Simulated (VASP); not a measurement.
# Si15GeC15 (a cell with a defect) (vacancy hop of C beside Ge) in VASP: single point with PBE

Aim: the single point of Si15GeC15 (a cell with a defect) (vacancy hop of C beside Ge) with PBE.

All numbers are computed with VASP 6.6.1; they aren't measurements. Logs are shortened: lines on timing, memory, paths and dates and some standing lists are left out, and cuts for length are marked.

### 1 The cell of the first run

The cell holds a defect, 31 atoms: a = 7.586 Å, b = 7.586 Å, c = 7.586 Å, α = 109.47°, β = 109.47°, γ = 109.47°.

### 2 Single point, PBE

The input, INCAR:

```
PREC = Accurate
ENCUT = 520
EDIFF = 1E-6
ISMEAR = -1
SIGMA = 0.01
LREAL = Auto
LASPH = T
NELM = 120
ALGO = Normal
ISIF = 2
LWAVE = F
LCHARG = F
GGA = PE
NELECT = 132.0
NBANDS = 88
GGA_COMPAT = F
```

The input, KPOINTS:

```
Automatic mesh
0
Gamma
  1 1 1
```

The input, POSCAR:

```
Si15GeC15
1.0
   -4.3797050000      4.3797050000     -4.3797050000
    4.3797050000      4.3797050000      4.3797050000
    4.3797050000     -4.3797050000     -4.3797050000
Si Ge C
15 1 15
Direct
   -0.0021657851     -0.0024866972      0.7404435915
   -0.0097909562      0.2329400040      0.4815404234
    0.0001432745      0.4875066928      0.2508518268
    0.0025445778      0.7590470134      0.0200745256
    0.2333234773     -0.0101720321      0.4816309546
    0.2502726782      0.5077008611     -0.0078323768
    0.2522508936      0.7518903670      0.7508680379
    0.4878568305     -0.0002504735      0.2508518268
    0.5080718907      0.2499283628     -0.0077940181
    0.5082513548      0.5079307853      0.7612715925
    0.5089541419      0.7663788999      0.5095323772
    0.7595196480      0.0022523206      0.0201667692
    0.7522359383      0.2518702744      0.7508334465
    0.7667112283      0.5085711252      0.5094935618
    0.7416993839      0.7413541551      0.2508550233
    0.2917785559      0.2915002266      0.2508239710
    0.0042172932      0.2473994253      0.7476156499
    0.0132052273      0.4941937870      0.5064939305
   -0.0168009033      0.7248271288      0.2508525118
    0.2477572120      0.0038638447      0.7476464739
    0.0814551437      0.0813337885      0.2508514843
    0.2608721364      0.5285427900      0.2508476027
    0.2389013644      0.7572049944     -0.0047740658
    0.4945262295      0.0128284896      0.5064765778
    0.5288097029      0.2604770184      0.2508472603
    0.4961938076      0.4958284862     -0.0035504674
    0.5074503876      0.7506352597      0.7540870903
    0.7251382228     -0.0171922538      0.2508533109
    0.7575646077      0.2385511125     -0.0047911903
    0.7509614232      0.5070652019      0.7540552389
    0.7505953027      0.7502298671      0.5052562901
```

Potentials or basis: VASP PAW PBE potentials, release 64 (Si, Ge_d, C).

Command:

```console
$ cat potpaw_PBE.64/Si/POTCAR potpaw_PBE.64/Ge_d/POTCAR potpaw_PBE.64/C/POTCAR > POTCAR
$ mpirun -np 1 vasp_gam > vasp.out
```

OUTCAR:

```text
PREC = Accurate
   ENCUT = 520
   EDIFF = 1E-6
   ISMEAR = -1
   LREAL = Auto
   LASPH = T
   NELM = 120
   ISIF = 2
   GGA = PE
   NELECT = 132.0

 ion  position               nearest neighbor table
   1  0.998  0.998  0.740-  31 1.85  17 1.86  20 1.86  11 3.03  14 3.03  15 3.03   5 3.06   2 3.06
                            13 3.10   7 3.10
   2  0.990  0.233  0.482-  18 1.87  28 1.90  17 1.95  21 2.20  12 2.86   3 3.01   5 3.01  15 3.05
                             1 3.06  14 3.10   8 3.12  13 3.14
   3  0.000  0.488  0.251-  19 1.85  18 1.89  29 1.89  22 1.90  12 3.01   2 3.01   9 3.05  14 3.05
                             7 3.10  13 3.10   4 3.12   5 3.12
   4  0.003  0.759  0.020-  23 1.87  19 1.90  30 1.95  21 2.21   5 2.86   8 3.01  12 3.01  15 3.05
                            10 3.06   6 3.10   3 3.12  13 3.14
   5  0.233  0.990  0.482-  24 1.87  19 1.90  20 1.95  21 2.21   4 2.86   8 3.01   2 3.01  15 3.05
                             1 3.06  11 3.10   3 3.12   7 3.14
   6  0.250  0.508  0.992-  22 1.89  26 1.89  17 1.90  23 1.92  16 2.95   7 3.01  10 3.03  15 3.05
                             8 3.05  13 3.09   4 3.10
   7  0.252  0.752  0.751-  23 1.88  18 1.88  27 1.93  20 1.93   6 3.01  14 3.01   9 3.09  11 3.09
                            10 3.10   1 3.10   8 3.10   3 3.10   5 3.14  12 3.14
   8  0.488  1.000  0.251-  28 1.85  24 1.89  23 1.89  25 1.90   4 3.01   5 3.01   6 3.05  11 3.05
                            13 3.10   7 3.10  12 3.12   2 3.12
   9  0.508  0.250  0.992-  25 1.89  26 1.89  20 1.90  29 1.92  16 2.95  13 3.01  10 3.03  15 3.05
                             3 3.05   7 3.09  12 3.10
  10  0.508  0.508  0.761-  26 1.85  27 1.86  30 1.86   6 3.03   9 3.03  15 3.03   4 3.06  12 3.06
                             7 3.10  13 3.10
  11  0.509  0.766  0.510-  22 1.89  31 1.89  27 1.90  24 1.92  16 2.95  13 3.01   1 3.03  15 3.05
                             8 3.05   7 3.09   5 3.10
  12  0.760  0.002  0.020-  29 1.87  28 1.90  27 1.95  21 2.20   2 2.86   3 3.01   4 3.01  15 3.05
                            10 3.06   9 3.10   8 3.12   7 3.14
  13  0.752  0.252  0.751-  24 1.88  29 1.88  17 1.93  30 1.93  11 3.01   9 3.01   6 3.09  14 3.09
                             1 3.10  10 3.10   8 3.10   3 3.10   4 3.14   2 3.14
  14  0.767  0.509  0.509-  25 1.89  31 1.89  30 1.90  18 1.92  16 2.95   7 3.01   1 3.03  15 3.05
                             3 3.05  13 3.09   2 3.10
  15  0.742  0.741  0.251-  28 1.88  19 1.88  31 1.89  26 1.89  10 3.03   1 3.03   2 3.05  12 3.05
                             5 3.05   4 3.05  14 3.05  11 3.05   9 3.05   6 3.05
  16  0.292  0.292  0.251-  21 1.84  22 1.89  25 1.89   6 2.95  11 2.95   9 2.95  14 2.95
  17  0.004  0.247  0.748-   1 1.86   6 1.90  13 1.93   2 1.95
  18  0.013  0.494  0.506-   2 1.87   7 1.88   3 1.89  14 1.92
  19  0.983  0.725  0.251-   3 1.85  15 1.88   4 1.90   5 1.90
  20  0.248  0.004  0.748-   1 1.86   9 1.90   7 1.93   5 1.95
  21  0.081  0.081  0.251-  16 1.84  12 2.20   2 2.20   5 2.21   4 2.21
  22  0.261  0.529  0.251-   6 1.89  11 1.89  16 1.89   3 1.90
  23  0.239  0.757  0.995-   4 1.87   7 1.88   8 1.89   6 1.92
  24  0.495  0.013  0.506-   5 1.87  13 1.88   8 1.89  11 1.92
  25  0.529  0.260  0.251-   9 1.89  14 1.89  16 1.89   8 1.90
  26  0.496  0.496  0.996-  10 1.85  15 1.89   9 1.89   6 1.89
  27  0.507  0.751  0.754-  10 1.86  11 1.90   7 1.93  12 1.95
  28  0.725  0.983  0.251-   8 1.85  15 1.88  12 1.90   2 1.90
  29  0.758  0.239  0.995-  12 1.87  13 1.88   3 1.89   9 1.92
  30  0.751  0.507  0.754-  10 1.86  14 1.90  13 1.93   4 1.95
  31  0.751  0.750  0.505-   1 1.85  15 1.89  14 1.89  11 1.89

  LATTYP: Found a body centered cubic cell.
 ALAT       =     8.7594100000

  Lattice vectors:

 A1 = (  -4.3797050000,   4.3797050000,  -4.3797050000)
 A2 = (   4.3797050000,   4.3797050000,   4.3797050000)
 A3 = (   4.3797050000,  -4.3797050000,  -4.3797050000)

Analysis of symmetry for initial positions (statically):
=====================================================================
 Subroutine PRICEL returns:
 Original cell was already a primitive cell.

 Routine SETGRP: Setting up the symmetry group for a
 body centered cubic supercell.

 Subroutine GETGRP returns: Found  1 space group operations
 (whereof  1 operations were pure point group operations)
 out of a pool of 48 trial point group operations.

The static configuration has the point symmetry C_1 .

Analysis of symmetry for dynamics (positions and initial velocities):
=====================================================================
 Subroutine PRICEL returns:
 Original cell was already a primitive cell.

 Routine SETGRP: Setting up the symmetry group for a
 body centered cubic supercell.

 Subroutine GETGRP returns: Found  1 space group operations
 (whereof  1 operations were pure point group operations)
 out of a pool of 48 trial point group operations.

The dynamic configuration has the point symmetry C_1 .

 Subroutine INISYM returns: Found  1 space group operations
[... 88 lines left out ...]
Automatic generation of k-mesh.
 Grid dimensions read from file:
 generate k-points for:    1    1    1

 Generating k-lattice:

  Cartesian coordinates                     Fractional coordinates (reciprocal lattice)
     0.000000000  0.114162940 -0.114162940     1.000000000  0.000000000  0.000000000
     0.114162940  0.114162940  0.000000000     0.000000000  1.000000000  0.000000000
     0.114162940  0.000000000 -0.114162940     0.000000000  0.000000000  1.000000000

  Length of vectors
     0.161450778  0.161450778  0.161450778

  Shift w.r.t. Gamma in fractional coordinates (k-lattice)
     0.000000000  0.000000000  0.000000000

 Subroutine IBZKPT returns following result:
 ===========================================

 Found      1 irreducible k-points:

 Following reciprocal coordinates:
            Coordinates               Weight
  0.000000  0.000000  0.000000      1.000000
   k-points           NKPTS =      1   k-points in BZ     NKDIM =      1   number of bands    NBANDS=     88
   number of dos      NEDOS =    301   number of ions     NIONS =     31
   total plane-waves  NPLWV = 175616
   dimension x,y,z NGX =    56 NGY =   56 NGZ =   56
   dimension x,y,z NGXF=   112 NGYF=  112 NGZF=  112
   ions per type =              15   1  15
   NGX,Y,Z   is equivalent  to a cutoff of  12.27, 12.27, 12.27 a.u.
   NGXF,Y,Z  is equivalent  to a cutoff of  24.55, 24.55, 24.55 a.u.
 SYSTEM =  unknown system
   PREC   = accura    normal or accurate (medium, high low for compatibility)
   ISTART =      0    job   : 0-new  1-cont  2-samecut
   ICHARG =      2    charge: 1-file 2-atom 10-const
   ISPIN  =      1    spin polarized calculation?
   LNONCOLLINEAR =      F non collinear calculations
   LSORBIT =      F    spin-orbit coupling
   LASPH  =      T    aspherical Exc in radial PAW
   ENCUT  =  520.0 eV  38.22 Ry    6.18 a.u.  14.10 14.10 14.10*2*pi/ulx,y,z
   NELM   =    120;   NELMIN=  2; NELMDL= -5     # of ELM steps
   EDIFF  = 0.1E-05   stopping-criterion for ELM
   LREAL  =      T    real-space projection
   EDIFFG = 0.1E-04   stopping-criterion for IOM
   NSW    =      0    number of steps for IOM
   IBRION =     -1    ionic relax: 0-MD 1-quasi-New 2-CG
   NFREE  =      0    steps in history (QN), initial steepest desc. (CG)
   ISIF   =      2    stress and relaxation
   ISYM   =      2    0-nonsym 1-usesym 2-fastsym
   POTIM  = 0.5000    time-step for ionic-motion
   TEBEG  =    0.0;   TEEND  =   0.0 temperature during run
   PSTRESS=    0.0 pullay stress
   NELECT =     132.0000    total number of electrons
   NUPDOWN=      -1.0000    fix difference up-down
   EMIN   =  10.00;   EMAX   =-10.00  energy-range for DOS
   EFERMI =   0.00;   METHOD = LEGACY
   ISMEAR =    -1;   SIGMA  =   0.01  broadening in eV -4-tet -1-fermi 0-gaus
   EFERMI_NEDOS =   21; number of points for ismear=-14 and -15
   IALGO  =     38    algorithm
   IMIX   =      4    mixing-type and parameters
     AMIX     =   0.40;   BMIX     =  1.00
     AMIX_MAG =   1.60;   BMIX_MAG =  1.00
  volume/ion in A,a.u.               =      10.84        73.15
  Fermi-wavevector in a.u.,A,eV,Ry     =   1.198951  2.265688 19.558137  1.437483
  Thomas-Fermi vector in A             =   2.334826
   LORBIT       =      0    0 simple, 1 ext, 2 COOP (PROOUT), +10 PAW based schemes
   GGA     = PE    functional components
   LHFCALC =     F    Hartree Fock is set to
   AEXX    =    0.0000 exact exchange contribution
   IVDW    =     0    specifies the selected vdW correction
   LEPSILON=     F    determine dielectric tensor
   LRPA    =     F    only Hartree local field effects (RPA)
 non-spin polarized calculation
  energy-cutoff  :      520.00
  volume of cell :      336.04
 maximum number of plane-waves:      4475
   NGX = 29   NGY = 29   NGZ = 29

 number of electron     132.0000003 magnetization

 Free energy of the ion-electron system (eV)
  ---------------------------------------------------
  ext. energy  EPLUGINS =         0.00000000
  ---------------------------------------------------
  free energy    TOTEN  =      -237.38829803 eV

  energy without entropy =     -237.38829803  energy(sigma->0) =     -237.38829803

 E-fermi :   8.2427     XC(G=0): -11.2002

 val. band max:        7.9436701144   @ k =   0.0000   0.0000   0.0000
 cond. band min:       8.7895777378   @ k =   0.0000   0.0000   0.0000
 fundamental gap:      0.8459076234
 Fermi energy:         8.2426703973

 k-point     1 :       0.0000    0.0000    0.0000
  band No.  band energies     occupation
      1     -16.5845      2.00000
      2     -16.4520      2.00000
      3     -16.4477      2.00000
      4     -16.3077      2.00000
      5     -16.2829      2.00000
      6      -7.4571      2.00000
[... 70 lines left out ...]
     77      12.6077      0.00000
     78      12.9197      0.00000
 [bands above 78 left out]

------------------------ aborting loop because EDIFF is reached ----------------------------------------

  FORCE on cell =-STRESS in cart. coord.  units (eV):
  Direction    XX          YY          ZZ          XY          YZ          ZX
  --------------------------------------------------------------------------------------
  -------------------------------------------------------------------------------------
  Total      -26.9513116     -0.5767022    -26.9574462      0.0059035      0.0130179     -0.3236107
  in kB     -128.4978673     -2.7495882   -128.5271156      0.0281464      0.0620662     -1.5429039
  external PRESSURE =     -86.5915237 kB  Pullay stress =       0.0000000 kB

 VOLUME and BASIS-vectors are now :
 -----------------------------------------------------------------------------
  energy-cutoff  :      520.00
  volume of cell :      336.04
      direct lattice vectors                 reciprocal lattice vectors
    -4.379705000  4.379705000 -4.379705000     0.000000000  0.114162940 -0.114162940
     4.379705000  4.379705000  4.379705000     0.114162940  0.114162940  0.000000000
     4.379705000 -4.379705000 -4.379705000     0.114162940  0.000000000 -0.114162940

 POSITION                                       TOTAL-FORCE (eV/Angst)
 -----------------------------------------------------------------------------------
      3.24152      5.49611     -3.24433        -0.008872      0.002637      0.002967
     -1.20761      3.24803     -5.42562         0.014492     -0.005185      0.004141
      3.23317      1.03711      1.03585         0.000504      0.008273      0.000107
      3.40118      3.24763      3.22534        -0.009979     -0.005472     -0.004067
      5.42267      3.24764      1.20386        -0.003425     -0.005827     -0.009009
      5.47286     -1.02570     -3.21794         0.000267     -0.005941     -0.005998
[... 23 lines left out ...]
      2.23435      2.20725     -4.37073        -0.019069     -0.003174     -0.004361
      2.21127      4.36030     -2.21447        -0.005712      0.017284      0.009642
 -----------------------------------------------------------------------------------
    total drift:                               -0.027481     -0.029760      0.016780

  FREE ENERGIE OF THE ION-ELECTRON SYSTEM (eV)
  ---------------------------------------------------
  free  energy   TOTEN  =      -237.3882980345 eV

  energy  without entropy=     -237.3882980345  energy(sigma->0) =     -237.38829803
```

Run time: 2.4 min. Hardware: 1 thread of Intel Xeon 8259CL, shared host; peak memory 0.4 GiB.

Results:

| Property | Result |
| --- | --- |
| Free energy | -237.3883 eV |
| Largest force | 0.081 eV/Å |

Forces in eV/Å, atoms in the order of the input:
```
Si  -0.009  0.003  0.003
Si   0.014 -0.005  0.004
Si   0.001  0.008  0.000
Si  -0.010 -0.005 -0.004
Si  -0.003 -0.006 -0.009
Si   0.000 -0.006 -0.006
Si   0.000  0.003  0.003
Si   0.001  0.010  0.001
Si   0.002 -0.008  0.001
Si   0.004  0.002 -0.010
Si  -0.004 -0.008 -0.001
Si   0.004 -0.004  0.013
Si   0.003  0.003  0.000
Si   0.003 -0.009  0.001
Si   0.000  0.006 -0.003
Ge  -0.004 -0.063 -0.005
C    0.017 -0.004  0.008
C   -0.001  0.003 -0.004
C    0.009 -0.013  0.009
C   -0.008 -0.006 -0.018
C   -0.006  0.081 -0.002
C   -0.009 -0.011 -0.008
C    0.001  0.008  0.010
C    0.008  0.007  0.000
C    0.008 -0.011  0.009
C    0.009  0.018 -0.007
C    0.005 -0.003  0.014
C   -0.006 -0.013 -0.008
C   -0.007  0.005  0.000
C   -0.019 -0.003 -0.004
C   -0.006  0.017  0.010
```

Levels at points of the mesh, in eV from the Fermi level:
```
           k point  band 63  band 64  band 65  band 66  band 67  band 68  band 69  band 70
(0.00, 0.00, 0.00)    -1.00    -0.71    -0.71    -0.30     0.55     1.17     1.74     1.84
```

Caveat: the k points lie up to 1.01 Å⁻¹ apart; the cell carries a net charge on a neutralising background, which shifts energy and pressure; the cell is charged against a uniform background, so pressure and absolute levels hang on convention.
